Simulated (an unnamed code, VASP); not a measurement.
## Two plane-wave programs on LaAl2N3

```xyz
6
Lattice="-1.7379 1.7379 6.4370 1.7379 -1.7379 6.4370 1.7379 1.7379 -6.4370" Properties=species:S:1:pos:R:3 pbc="T T T"
La    0.0000    0.0000    0.0000
N     0.0000    0.0000   10.5111
N     0.0000    0.0000    2.3629
N     0.0000    0.0000    6.4370
Al    0.0000    0.0000    4.2278
Al    0.0000    0.0000    8.6462
```

Alike in both runs: task single point; functional PBE; k mesh 8 × 8 × 8; occupations fermi-dirac, width 0.02 eV; no spin polarisation.

|  | VASP | unnamed code |
| --- | --- | --- |
| version | VASP 6.6.1 | unnamed code |
| potentials or method | VASP PAW PBE potentials, release 64 (La, N, Al) | plane waves, PAW |
| plane-wave cutoff (eV) | 520 | 420 |
| valence electrons in the cell | 32 | 32 |

The unnamed code gave:

```
pressure (GPa)                     : 0.0
rms of the force components (eV/Å) : 0.001
```

Task: What did VASP give for the same quantities?

Result: Pressure (GPa): -0.2; rms of the force components (eV/Å): 0.008.

Spin-orbit coupling is off throughout.

How long it took:

|  | VASP | unnamed code |
| --- | --- | --- |
| wall time | not given | 2.5 s |
| run on | 1 core | 2 threads |
| processor | AMD EPYC 9R45 (Zen 5) | Arm Neoverse V2 |
| launch command | `mpirun -np 1 vasp_std > vasp.out` | `dft run input.yaml --threads 2 --pin off --max-ram 3686MiB --backend cpu --events-out ev --progress --plain --runs-dir out` |

Each run was timed once on a shared host, so it is rough. A time includes anything else that the run computed. The unnamed code was a development build.
